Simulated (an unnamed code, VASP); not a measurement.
# Sb: VASP beside the unnamed code

```
Sb
1.0
     2.11591    1.22162    3.86778
    -2.11591    1.22162    3.86778
     0.00000   -2.44324    3.86778
Sb
2
Direct
  0.23364 0.23364 0.23364
  0.76636 0.76636 0.76636
```

Alike in both runs: task single point; functional PBEsol; k mesh 18 × 18 × 18; occupations gaussian, width 0.15 eV; no spin polarisation.

|  | VASP | unnamed code |
| --- | --- | --- |
| version | VASP 6.6.1 | unnamed code |
| potentials or method | VASP PAW PBE potentials, release 64 (Sb) | scalar-relativistic, plane waves, PAW |
| plane-wave cutoff (eV) | 520 | 420 |
| valence electrons in the cell | 10 | 30 |

|  | VASP | unnamed code | unnamed code less VASP |
| --- | --- | --- | --- |
| gap on the k mesh at the Fermi level (eV) | none | none | - |
| pressure (GPa) | 0.9 | 0.7 | -0.21 |
| traceless stress, the component that is largest in VASP (GPa) | -1.29 | -1.26 | +0.030 |
| rms of the force components (eV/Å) | 0.112 | 0.074 | -0.0373 |

VASP's potentials were made for PBE, not for PBEsol. Atom by atom the forces differ by 0.037 eV/Å (rms over components). A gap of «none» marks a metal or a gap that the smearing closes. VASP's potentials hold 10 valence electrons a cell and the unnamed code's 30, so a difference there can come from the potentials and not from the codes.

Neither program's run includes spin-orbit coupling.

Cost of the runs:

|  | VASP | unnamed code |
| --- | --- | --- |
| wall time | not given | 32 s |
| run on | 1 core | 1 thread |
| processor | Intel Xeon 8259CL | Arm Neoverse V1 |
| launch command | `mpirun -np 1 vasp_std > vasp.out` | `dft run input.yaml --threads 1 --pin off --max-ram 2560MiB --backend cpu --events-out ev --progress --plain --runs-dir out` |

Each run was timed once on a shared host, so it is rough. A run may also have computed things that aren't shown. The unnamed code was a development build.
